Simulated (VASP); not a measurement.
**Fe: single point with PBEsol**

The system is Fe.

```xyz
2
Lattice="2.3287 0.0000 0.0000 -1.1643 2.0167 0.0000 0.0000 0.0000 3.6788" Properties=species:S:1:pos:R:3 pbc="T T T"
Fe    0.0000    1.3445    0.9197
Fe    1.1643    0.6722    2.7591
```

This isn't the form of Fe at room conditions, which is bcc.

```
Program             : VASP 6.6.1
Task                : single point
Functional          : PBEsol
Potentials or basis : VASP PAW PBE potentials, release 64 (Fe_sv)
Cutoff              : 690 eV
k mesh              : 17 × 17 × 9
Occupations         : fermi-dirac, width 0.05 eV
Spin                : collinear spin, antiferromagnetic start
Starting moments    : [2.5, -2.5] μB
```

| Item | Value |
| --- | --- |
| Pressure | 52.7 GPa |
| Band gap on the k mesh | zero (filled and empty bands overlap) |
| Net moment | 0.00 μB per cell |
| Valence electrons inside the program's atomic spheres | Fe 13.96 |

Stress tensor (GPa, compression positive):
```
51.86  0.00  0.00
 0.00 51.86  0.00
 0.00  0.00 54.24
```

Levels at points of the mesh, in eV from the Fermi level:
Spin up:
| k point | band 14 | band 15 | band 16 | band 17 | band 18 | band 19 |
| --- | --- | --- | --- | --- | --- | --- |
| (0.00, 0.00, 0.00) | -1.53 | -1.53 | -1.08 | -1.08 | 0.55 | 0.92 |
Spin down:
```csv
k point,band 12,band 13,band 14,band 15,band 16,band 17,band 18,band 19,band 20,band 21
"(0.00, 0.00, 0.00)",-2.14,-1.95,-1.53,-1.53,-1.08,-1.08,0.55,0.92,0.92,10.60
```

It took 2.9 min on 1 thread of Intel(R) Xeon(R) Platinum 8488C (Sapphire Rapids), with other jobs on the host, peak memory 0.26 GiB.

Caveat: the cell stands under pressure; the moments typed at the start vanished in this run; the PAW data sets were made with another functional, which shifts forces and pressure a little.
